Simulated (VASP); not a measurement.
Set up this calculation in VASP 6.6.1, as the native input.

```
Task                   : single point
Functional             : LDA
Potentials or basis    : VASP PAW LDA potentials, release 64 (Li_sv, O)
Cutoff                 : 750 eV
k mesh                 : 10 × 10 × 10
Occupations            : gaussian, width 0.05 eV
Spin                   : no spin polarisation
Dipole correction      : no
Further INCAR settings : ALGO = Normal; EDIFF = 1e-06; NBANDS = 13
```

The structure of Li2O lies in POSCAR:

```
Li2O
1.0
    0.0000000000      2.2467441969      2.2467441969
    2.2467441969      0.0000000000      2.2467441969
    2.2467441969      2.2467441969      0.0000000000
Li O
2 1
Direct
    0.2187547874      0.2708301417      0.2291698583
    0.7187547874      0.7708301417      0.7291698583
    0.0271069161     -0.0180712774      0.0180712774
```

This cell differs from its parent crystal: atoms displaced along several vibrational modes.

These files were run (other wordings do the same):

INCAR

```
PREC = Accurate
ENCUT = 750
EDIFF = 1E-6
ISMEAR = 0
SIGMA = 0.05
LREAL = F
LASPH = T
NELM = 120
ALGO = Normal
ISIF = 2
LWAVE = F
LCHARG = F
NBANDS = 13
GGA_COMPAT = F
```

KPOINTS

```
Automatic mesh
0
Gamma
  10 10 10
```

Potentials or basis: VASP PAW LDA potentials, release 64 (Li_sv, O).

Run with:

```bash
$ cat potpaw_LDA.64/Li_sv/POTCAR potpaw_LDA.64/O/POTCAR > POTCAR
$ mpirun -np 1 vasp_std > vasp.out
```

Results of the run:

| Item | Value |
| --- | --- |
| Pressure | 2.9 GPa |
| Largest force | 1.411 eV/Å |
| Band gap on the k mesh | 4.80 eV (least direct gap 5.74 eV) |

Caveat: the cell differs from its parent crystal (atoms displaced along several vibrational modes); forces of over 1 eV/Å act on the atoms, so gaps and moduli don't describe the material at rest.

It took 56 s on 1 thread of AMD EPYC 9R45 96-Core Processor (Zen 5) (shared host), peak memory 0.2 GiB.
